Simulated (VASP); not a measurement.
ZnBrF, 3 atoms in the cell. The cell holds a slab with vacuum, 3 atoms: a = 3.479 Å, b = 3.479 Å, c = 28.594 Å, α = 90.00°, β = 90.00°, γ = 120.00°. 

- Program: VASP 6.6.1
- Task: single point
- Functional: r2SCAN
- Potentials or basis: VASP PAW PBE potentials, release 64 (Zn, F, Br)
- Cutoff: 520 eV
- k mesh: 12 × 12 × 1
- Occupations: gaussian, width 0.01 eV
- Spin: no spin polarisation
- Dipole correction: yes
- Further INCAR settings: ALGO = Normal; EDIFF = 1e-06; NBANDS = 20

Potentials or basis: VASP PAW PBE potentials, release 64 (Zn, F, Br).

Command:

```bash
$ cat potpaw_PBE.64/Zn/POTCAR potpaw_PBE.64/F/POTCAR potpaw_PBE.64/Br/POTCAR > POTCAR
$ cp INCAR.step1 INCAR
$ mpirun -np 1 vasp_std > vasp.out
$ cp INCAR.step2 INCAR
$ mpirun -np 1 vasp_std > vasp.out
```

Hardware: 1 thread of Intel(R) Xeon(R) Platinum 8488C (Sapphire Rapids), with other jobs on the host.

Question: Estimate the wall time of this run.

Answer: Run time: 7.4 min on 1 thread of Intel(R) Xeon(R) Platinum 8488C (Sapphire Rapids), with other jobs on the host, peak memory 0.5 GiB. Counts: k points 19.
